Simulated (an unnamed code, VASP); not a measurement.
One calculation of FeB4, two programs

File INCAR:

```
ALGO = Normal ; EDIFF = 1E-6
ENCUT = 690 ; GGA_COMPAT = F
ISIF = 2 ; ISMEAR = 0
LASPH = T ; LCHARG = T
LELF = T ; LREAL = F
LVHAR = T ; LWAVE = F
NBANDS = 39 ; NELM = 120
PREC = Accurate ; SIGMA = 0.1
```

KPOINTS

```
k-points
0
Gamma
  8 8 12
```

File POSCAR:

```
FeB4
1.0
    4.4308716790      0.0000000000      0.0000000000
    0.0000000000      5.2210312399      0.0000000000
    0.0000000000      0.0000000000      2.9652170551
Fe B
2 8
Direct
    0.0000000000      0.0000000000      0.0000000000
    0.5000000000      0.5000000000      0.5000000000
    0.2502568012      0.3125978090      0.0000000000
    0.7497431988      0.6874021910      0.0000000000
    0.7502568012      0.1874021910      0.5000000000
    0.2497431988      0.8125978090      0.5000000000
    0.3384512850      0.1264317943      0.5000000000
    0.6615487150      0.8735682057      0.5000000000
    0.8384512850      0.3735682057      0.0000000000
    0.1615487150      0.6264317943      0.0000000000
```

Input for the unnamed code:

```yaml
crystal:
  lattice:
    - [4.430871679, 0.0, 0.0]
    - [0.0, 5.2210312399, 0.0]
    - [0.0, 0.0, 2.9652170551]
  atoms:
    - { symbol: Fe, position: [0.0, 0.0, 0.0] }
    - { symbol: Fe, position: [0.5, 0.5, 0.5] }
    - { symbol: B, position: [0.2502568012, 0.312597809, 0.0] }
    - { symbol: B, position: [0.7497431988, 0.687402191, 0.0] }
    - { symbol: B, position: [0.7502568012, 0.187402191, 0.5] }
    - { symbol: B, position: [0.2497431988, 0.812597809, 0.5] }
    - { symbol: B, position: [0.338451285, 0.1264317943, 0.5] }
    - { symbol: B, position: [0.661548715, 0.8735682057, 0.5] }
    - { symbol: B, position: [0.838451285, 0.3735682057, 0.0] }
    - { symbol: B, position: [0.161548715, 0.6264317943, 0.0] }
basis:
  ecutwfc: 420
kpoints:
  mp_grid: { grid: [8, 8, 12] }
  band_path:
    path:
      - [[0.0, 0.0, 0.0], [0.5, 0.0, 0.0], [0.5, 0.5, 0.0], [0.0, 0.5, 0.0], [0.0, 0.0, 0.0], [0.0, 0.0, 0.5], [0.5, 0.0, 0.5], [0.5, 0.5, 0.5], [0.0, 0.5, 0.5], [0.0, 0.0, 0.5]]
      - [[0.5, 0.0, 0.0], [0.5, 0.0, 0.5]]
      - [[0.0, 0.5, 0.0], [0.0, 0.5, 0.5]]
      - [[0.5, 0.5, 0.0], [0.5, 0.5, 0.5]]
    npoints: 14
hamiltonian:
  xc: lda
scf:
  occupations: { method: gaussian, width: 0.1 }
  n_extra_bands: 25
output:
  forces: true
  stress: true
  eigenvalues: true
  populations: true
  dos: { projected: true, de: 0.02, nscf_kmesh: { grid: [12, 12, 18] } }
  bader: true
  write_density: true
  write_potential: true
  elf: true
  volumetric_format: npy
```

Alike in both runs: task single point; functional LDA; k mesh 8 × 8 × 12; occupations gaussian, width 0.1 eV; no spin polarisation.

```csv
,VASP,unnamed code
version,VASP 6.6.1,unnamed code
potentials or method,"VASP PAW LDA potentials, release 64 (Fe_sv, B)","scalar-relativistic, plane waves, PAW"
plane-wave cutoff (eV),690,420
valence electrons in the cell,56,56
```

```csv
,VASP,unnamed code,unnamed code less VASP
gap on the k mesh at the Fermi level (eV),none,none,-
pressure (GPa),-0.1,0.0,+0.11
rms of the force components (eV/Å),0.003,0.001,-0.0020
```

LDA's correlation is that of Perdew and Zunger in VASP and of Perdew and Wang (1992) in the unnamed code. Atom by atom the forces differ by 0.003 eV/Å (rms over components). A gap of «none» marks a metal or a gap that the smearing closes.

Time and hardware:

|  | unnamed code | VASP |
| --- | --- | --- |
| wall time | 196 s | not given |
| run on | 2 threads | 1 core |
| processor | AMD EPYC 7R43 (Zen 3) | AMD EPYC 9R45 (Zen 5) |
| launch command | `dft run input.yaml --threads 2 --pin off --max-ram 5120MiB --backend cpu --events-out ev --progress --plain --runs-dir out` | `mpirun -np 1 vasp_std > vasp.out` |

Each time is that of a single run on a shared host, so it is rough. A run may also have computed things that aren't shown. The unnamed code was a development build.
